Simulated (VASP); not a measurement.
# Ce (Fm-3m) in VASP: further runs

The runs below take Ce through single point, with LDA.

All numbers are computed with VASP 6.6.1; they aren't measurements. Logs are shortened: lines on timing, memory, paths and dates and some standing lists are left out, and cuts for length are marked.

## Step 1: The cell of the first run

The structure is cubic, space group Fm-3m (No. 225). Conventional cell: a = 4.530 Å, b = 4.530 Å, c = 4.530 Å, α = 90.00°, β = 90.00°, γ = 90.00°. Ce (site symmetry m-3m) has 12 Ce at 3.20 Å within 4.2 Å.

## Step 2: Single point, LDA

The input, INCAR:

```
SYSTEM = Ce
PREC = Accurate ; ENCUT = 500
EDIFF = 1E-6 ; ISMEAR = -1
SIGMA = 0.1 ; LREAL = .False.
LASPH = .True. ; NELM = 200
ALGO = Normal ; ISIF = 2
LWAVE = .False. ; LCHARG = .False.
GGA = CA ; NBANDS = 12
GGA_COMPAT = .False. ; LMAXMIX = 6
```

The input, KPOINTS:

```
Automatic mesh
0
Gamma
  13 13 13
  0 0 0
```

The input, POSCAR:

```
Ce
1.0
    0.0000000000      2.2649297842      2.2649297842
    2.2649297842      0.0000000000      2.2649297842
    2.2649297842      2.2649297842      0.0000000000
Ce
1
Direct
    0.0000000000      0.0000000000      0.0000000000
```

Potentials or basis: VASP PAW LDA potentials, release 64 (Ce).

On the command line:

```console
> cat potpaw_LDA.64/Ce/POTCAR > POTCAR
> mpirun -np 1 vasp_std > vasp.out
```

OUTCAR:

```text
SYSTEM = Ce
   PREC = Accurate
   ENCUT = 500
   EDIFF = 1E-6
   ISMEAR = -1
   LREAL = .False.
   LASPH = .True.
   NELM = 200
   ISIF = 2
   GGA = CA

 ion  position               nearest neighbor table
   1  0.000  0.000  0.000-

  LATTYP: Found a face centered cubic cell.
 ALAT       =     4.5298595684

  Lattice vectors:

 A1 = (   0.0000000000,   2.2649297842,   2.2649297842)
 A2 = (   2.2649297842,   0.0000000000,   2.2649297842)
 A3 = (   2.2649297842,   2.2649297842,   0.0000000000)

Analysis of symmetry for initial positions (statically):
=====================================================================
 Subroutine PRICEL returns:
 Original cell was already a primitive cell.

 Routine SETGRP: Setting up the symmetry group for a
 face centered cubic supercell.

 Subroutine GETGRP returns: Found 48 space group operations
 (whereof 48 operations were pure point group operations)
 out of a pool of 48 trial point group operations.

The static configuration has the point symmetry O_h .

Analysis of symmetry for dynamics (positions and initial velocities):
=====================================================================
 Subroutine PRICEL returns:
 Original cell was already a primitive cell.

 Routine SETGRP: Setting up the symmetry group for a
 face centered cubic supercell.

 Subroutine GETGRP returns: Found 48 space group operations
 (whereof 48 operations were pure point group operations)
 out of a pool of 48 trial point group operations.

The dynamic configuration has the point symmetry O_h .

 Subroutine INISYM returns: Found 48 space group operations
 (whereof 48 operations are pure point group operations),
 and found     1 'primitive' translations

----------------------------------------------------------------------------------------

                                     Primitive cell

  volume of cell :      23.2378

  direct lattice vectors                    reciprocal lattice vectors
     0.000000000  2.264929784  2.264929784    -0.220757395  0.220757395  0.220757395
     2.264929784  0.000000000  2.264929784     0.220757395 -0.220757395  0.220757395
     2.264929784  2.264929784  0.000000000     0.220757395  0.220757395 -0.220757395

  length of vectors
     3.203094419  3.203094419  3.203094419     0.382363025  0.382363025  0.382363025

  position of ions in fractional coordinates (direct lattice)
     0.000000000  0.000000000  0.000000000
[... 81 lines left out ...]
   NFREE  =      0    steps in history (QN), initial steepest desc. (CG)
   ISIF   =      2    stress and relaxation
   ISYM   =      2    0-nonsym 1-usesym 2-fastsym
   POTIM  = 0.5000    time-step for ionic-motion
   TEBEG  =    0.0;   TEEND  =   0.0 temperature during run
   PSTRESS=    0.0 pullay stress
   NELECT =      12.0000    total number of electrons
   NUPDOWN=      -1.0000    fix difference up-down
   EMIN   =  10.00;   EMAX   =-10.00  energy-range for DOS
   EFERMI =   0.00;   METHOD = LEGACY
   ISMEAR =    -1;   SIGMA  =   0.10  broadening in eV -4-tet -1-fermi 0-gaus
   EFERMI_NEDOS =   21; number of points for ismear=-14 and -15
   IALGO  =     38    algorithm
   IMIX   =      4    mixing-type and parameters
     AMIX     =   0.40;   BMIX     =  1.00
     AMIX_MAG =   1.60;   BMIX_MAG =  1.00
  volume/ion in A,a.u.               =      23.24       156.82
  Fermi-wavevector in a.u.,A,eV,Ry     =   1.313421  2.482005 23.471054  1.725074
  Thomas-Fermi vector in A             =   2.443745
   LORBIT       =      0    0 simple, 1 ext, 2 COOP (PROOUT), +10 PAW based schemes
   GGA     = CA    functional components
   LHFCALC =     F    Hartree Fock is set to
   AEXX    =    0.0000 exact exchange contribution
   IVDW    =     0    specifies the selected vdW correction
   LEPSILON=     F    determine dielectric tensor
   LRPA    =     F    only Hartree local field effects (RPA)
 non-spin polarized calculation
  energy-cutoff  :      500.00
  volume of cell :       23.24
 maximum number of plane-waves:       609
   NGX = 11   NGY = 11   NGZ = 11

 number of electron      12.0000000 magnetization

 Free energy of the ion-electron system (eV)
  ---------------------------------------------------
  ext. energy  EPLUGINS =         0.00000000
  ---------------------------------------------------
  free energy    TOTEN  =        -6.93637982 eV

  energy without entropy =       -6.85235043  energy(sigma->0) =       -6.89436513

 E-fermi :  10.6576     XC(G=0): -12.1423

 val. band max:       10.6511404977   @ k =  -0.1538   0.1538   0.0000
 cond. band min:      10.6774396128   @ k =  -0.3846   0.3077   0.0769
 fundamental gap:      0.0262991151
 Fermi energy:        10.6575910628

 k-point     1 :       0.0000    0.0000    0.0000
  band No.  band energies     occupation
      1     -24.1377      2.00000
      2      -4.6402      2.00000
      3      -4.6402      2.00000
      4      -4.6402      2.00000
      5       8.2411      2.00000
      6      10.3280      1.92859
      7      11.0909      0.02590
      8      11.0909      0.02590
      9      11.0909      0.02590
     10      12.0223      0.00000
     11      12.0223      0.00000
     12      12.0224      0.00000
[... 331 lines left out ...]
 k-point    24 :       0.4615    0.1538    0.0000
  band No.  band energies     occupation
      1     -23.2858      2.00000
      2      -8.1687      2.00000
      3      -5.6889      2.00000
      4      -5.3874      2.00000
      5       9.0595      2.00000
      6      10.1357      1.98923
      7      10.9667      0.08696
      8      11.2160      0.00748
      9      11.4953      0.00046
     10      11.5518      0.00026
     11      11.6902      0.00007
     12      11.7864      0.00003

 [... further k-points ...]

------------------------ aborting loop because EDIFF is reached ----------------------------------------

  FORCE on cell =-STRESS in cart. coord.  units (eV):
  Direction    XX          YY          ZZ          XY          YZ          ZX
  --------------------------------------------------------------------------------------
  -------------------------------------------------------------------------------------
  Total       -0.0913271     -0.0913271     -0.0913271     -0.0000000      0.0000000      0.0000000
  in kB       -6.2967472     -6.2967472     -6.2967472     -0.0000000      0.0000000      0.0000000
  external PRESSURE =      -6.2967472 kB  Pullay stress =       0.0000000 kB

 VOLUME and BASIS-vectors are now :
 -----------------------------------------------------------------------------
  energy-cutoff  :      500.00
  volume of cell :       23.24
      direct lattice vectors                 reciprocal lattice vectors
     0.000000000  2.264929784  2.264929784    -0.220757395  0.220757395  0.220757395
     2.264929784  0.000000000  2.264929784     0.220757395 -0.220757395  0.220757395
     2.264929784  2.264929784  0.000000000     0.220757395  0.220757395 -0.220757395

 POSITION                                       TOTAL-FORCE (eV/Angst)
 -----------------------------------------------------------------------------------
      0.00000      0.00000      0.00000         0.000000      0.000000      0.000000
 -----------------------------------------------------------------------------------
    total drift:                               -0.000000     -0.000000     -0.000000

  FREE ENERGIE OF THE ION-ELECTRON SYSTEM (eV)
  ---------------------------------------------------
  free  energy   TOTEN  =        -6.9363798208 eV

  energy  without entropy=       -6.8523504307  energy(sigma->0) =       -6.89436513
```

Run time: 64 s. Hardware: 1 thread of Intel Xeon 8259CL, shared host; peak memory 0.12 GiB.

Results:

* Free energy: -6.9364 eV
* Pressure: -0.6 GPa
* Band gap on the k mesh: zero (bands 6 and 7 overlap by 0.40 eV)

Caveat: spin-orbit coupling is left out, which moves the levels of the heavy elements; semilocal functionals describe open f shells poorly, which spoils levels, moments and volumes. Spin polarisation is off, so any magnetic state and its effect on volume and gap are missing.

## Step 3: Single point, LDA

The input, INCAR:

```
  ALGO = Normal
  EDIFF = 1E-6
  ENCUT = 500
  GGA_COMPAT = F
  ISIF = 2
  ISMEAR = -1
  LASPH = T
  LCHARG = T
  LELF = T
  LMAXMIX = 6
  LREAL = F
  LVHAR = T
  LWAVE = F
  NBANDS = 12
  NELM = 200
  PREC = Accurate
  SIGMA = 0.1
```

The input, KPOINTS:

```
k-points
0
Gamma
  16 16 16
```

POSCAR is that of step 2.

Potentials or basis: VASP PAW LDA potentials, release 64 (Ce).

On the command line:

```console
> cat potpaw_LDA.64/Ce/POTCAR > POTCAR
> mpirun -np 1 vasp_std > vasp.out
```

OUTCAR:

```text
EDIFF = 1E-6
   ENCUT = 500
   ISIF = 2
   ISMEAR = -1
   LASPH = T
   LREAL = F
   NELM = 200
   PREC = Accurate

 ion  position               nearest neighbor table
   1  0.000  0.000  0.000-

  LATTYP: Found a face centered cubic cell.
 ALAT       =     4.5298595684

  Lattice vectors:

 A1 = (   0.0000000000,   2.2649297842,   2.2649297842)
 A2 = (   2.2649297842,   0.0000000000,   2.2649297842)
 A3 = (   2.2649297842,   2.2649297842,   0.0000000000)

Analysis of symmetry for initial positions (statically):
=====================================================================
 Subroutine PRICEL returns:
 Original cell was already a primitive cell.

 Routine SETGRP: Setting up the symmetry group for a
 face centered cubic supercell.

 Subroutine GETGRP returns: Found 48 space group operations
 (whereof 48 operations were pure point group operations)
 out of a pool of 48 trial point group operations.

The static configuration has the point symmetry O_h .

Analysis of symmetry for dynamics (positions and initial velocities):
=====================================================================
 Subroutine PRICEL returns:
[... 167 lines left out ...]
      5       8.2408      2.00000
      6      10.3242      1.92718
      7      11.0863      0.02561
      8      11.0863      0.02561
      9      11.0863      0.02561
     10      12.0170      0.00000
     11      12.0170      0.00000
     12      12.0170      0.00000
[... 331 lines left out ...]
 k-point    24 :      -0.0625    0.0625    0.0000
  band No.  band energies     occupation
      1     -24.0636      2.00000
      2      -5.0905      2.00000
      3      -4.7717      2.00000
      4      -4.6622      2.00000
      5       8.7847      2.00000
      6      10.1480      1.98711
      7      11.0167      0.05073
      8      11.0928      0.02402
      9      11.1290      0.01678
     10      11.6835      0.00007
     11      11.7131      0.00005
     12      11.9971      0.00000

 [... further k-points ...]

------------------------ aborting loop because EDIFF is reached ----------------------------------------

  FORCE on cell =-STRESS in cart. coord.  units (eV):
  Direction    XX          YY          ZZ          XY          YZ          ZX
  --------------------------------------------------------------------------------------
  -------------------------------------------------------------------------------------
  Total       -0.1142474     -0.1142474     -0.1142474      0.0000000      0.0000000     -0.0000000
  in kB       -7.8770332     -7.8770332     -7.8770332      0.0000000      0.0000000     -0.0000000
  external PRESSURE =      -7.8770332 kB  Pullay stress =       0.0000000 kB

 VOLUME and BASIS-vectors are now :
 -----------------------------------------------------------------------------
  energy-cutoff  :      500.00
  volume of cell :       23.24
      direct lattice vectors                 reciprocal lattice vectors
     0.000000000  2.264929784  2.264929784    -0.220757395  0.220757395  0.220757395
     2.264929784  0.000000000  2.264929784     0.220757395 -0.220757395  0.220757395
     2.264929784  2.264929784  0.000000000     0.220757395  0.220757395 -0.220757395

 POSITION                                       TOTAL-FORCE (eV/Angst)
 -----------------------------------------------------------------------------------
      0.00000      0.00000      0.00000         0.000000      0.000000      0.000000
 -----------------------------------------------------------------------------------
    total drift:                               -0.000000     -0.000000      0.000000

  FREE ENERGIE OF THE ION-ELECTRON SYSTEM (eV)
  ---------------------------------------------------
  free  energy   TOTEN  =        -6.9371078378 eV

  energy  without entropy=       -6.8562079879  energy(sigma->0) =       -6.89665791
```

OSZICAR:

```text
N       E                     dE             d eps       ncg     rms          rms(c)
DAV:   1     0.885687308542E+02    0.88569E+02   -0.51285E+03  3496   0.122E+03
DAV:   2    -0.194213345062E+01   -0.90511E+02   -0.83910E+02  4404   0.185E+02
DAV:   3    -0.730538040760E+01   -0.53632E+01   -0.51477E+01  4028   0.641E+01
DAV:   4    -0.748454848687E+01   -0.17917E+00   -0.17545E+00  6140   0.930E+00
DAV:   5    -0.749051052521E+01   -0.59620E-02   -0.59566E-02  5060   0.162E+00    0.550E+02
DAV:   6    -0.727365121183E+01    0.21686E+00   -0.81024E+00  5220   0.193E+01    0.430E+01
DAV:   7    -0.762309436798E+01   -0.34944E+00   -0.10287E+01  5356   0.265E+01    0.348E+02
DAV:   8    -0.701563617686E+01    0.60746E+00   -0.16648E+00  5196   0.960E+00    0.862E+01
DAV:   9    -0.693433555338E+01    0.81301E-01   -0.56268E-01  5256   0.534E+00    0.107E+01
DAV:  10    -0.693787306007E+01   -0.35375E-02   -0.30189E-02  5068   0.881E-01    0.108E+01
DAV:  11    -0.693716908411E+01    0.70398E-03   -0.55600E-03  5264   0.623E-01    0.699E+00
DAV:  12    -0.693711412598E+01    0.54958E-04   -0.28387E-04  5584   0.124E-01    0.604E-01
DAV:  13    -0.693710816089E+01    0.59651E-05   -0.21089E-05  5300   0.354E-02    0.359E-01
DAV:  14    -0.693710783777E+01    0.32312E-06   -0.64001E-06  5532   0.170E-02
   1 F= -.69371078E+01 E0= -.68966579E+01  d E =-.808998E-01
```

It took 1.9 min on 1 thread of Intel Xeon 8259CL, shared host; peak memory 0.14 GiB.

Results:

```yaml
Free_energy: -6.9371 eV
Pressure: -0.8 GPa
Band_gap_on_the_k_mesh: zero (bands 6 and 7 overlap by 0.41 eV)
```

Levels at points of the mesh, in eV from the Fermi level:
```
           k point  band 3  band 4  band 5  band 6  band 7  band 8  band 9  band 10
(0.00, 0.00, 0.00)  -15.29  -15.29   -2.41   -0.33    0.43    0.43    0.43     1.37
(0.50, 0.00, 0.00)  -15.80  -15.80   -2.25   -0.23    0.51    0.51    0.95     1.18
(0.50, 0.50, 0.00)  -16.74  -16.74   -3.41   -2.76    0.56    0.74    0.74     0.88
```

Caveat: spin-orbit coupling is left out, which moves the levels of the heavy elements; semilocal functionals describe open f shells poorly, which spoils levels, moments and volumes.

## Step 4: Single point, LDA

Edit INCAR of step 3 so:

```diff
@@ -7,7 +7,5 @@
   LASPH = T
-  LCHARG = T
-  LELF = T
+  LCHARG = F
   LMAXMIX = 6
   LREAL = F
-  LVHAR = T
   LWAVE = F
```

The input, KPOINTS:

```
k-points
0
Gamma
  17 17 17
```

POSCAR is that of step 3.

On the command line:

```console
> cat potpaw_LDA.64/Ce/POTCAR > POTCAR
> mpirun -np 1 vasp_std > vasp.out
```

Wall time 2 min (1 thread of Intel Xeon 8259CL, shared host); peak memory 0.15 GiB.

It converged, with:

```
Free energy            : -6.9359 eV
Pressure               : -0.7 GPa
Band gap on the k mesh : zero (bands 6 and 7 overlap by 0.36 eV)
```

Levels at points of the mesh, in eV from the Fermi level:
| k point | band 3 | band 4 | band 5 | band 6 | band 7 | band 8 | band 9 | band 10 |
| --- | --- | --- | --- | --- | --- | --- | --- | --- |
| (0.00, 0.00, 0.00) | -15.29 | -15.29 | -2.41 | -0.33 | 0.44 | 0.44 | 0.44 | 1.37 |

Caveat: spin-orbit coupling is left out, which moves the levels of the heavy elements; semilocal functionals describe open f shells poorly, which spoils levels, moments and volumes. Spin polarisation is off, so any magnetic state and its effect on volume and gap are missing.

## Step 5: Summary

| k mesh | gap on the mesh (eV) | pressure (GPa) |
| --- | --- | --- |
| 13 × 13 × 13 | none | -0.6 |
| 16 × 16 × 16 | none | -0.8 |
| 17 × 17 × 17 | none | -0.7 |

Alike in all rows: task single point; level LDA; potentials or basis VASP PAW LDA potentials, release 64 (Ce); no spin polarisation; cell as given; cutoff (eV) 500; smearing fermi-dirac 0.1 eV.

Caveats: spin-orbit coupling is left out, which moves the levels of the heavy elements; semilocal functionals describe open f shells poorly, which spoils levels, moments and volumes.

Total energies depend on the potentials used, so only differences within one code and one set of settings carry meaning.

The gap in the log of VASP goes by the Fermi energy; the results here count the filled bands.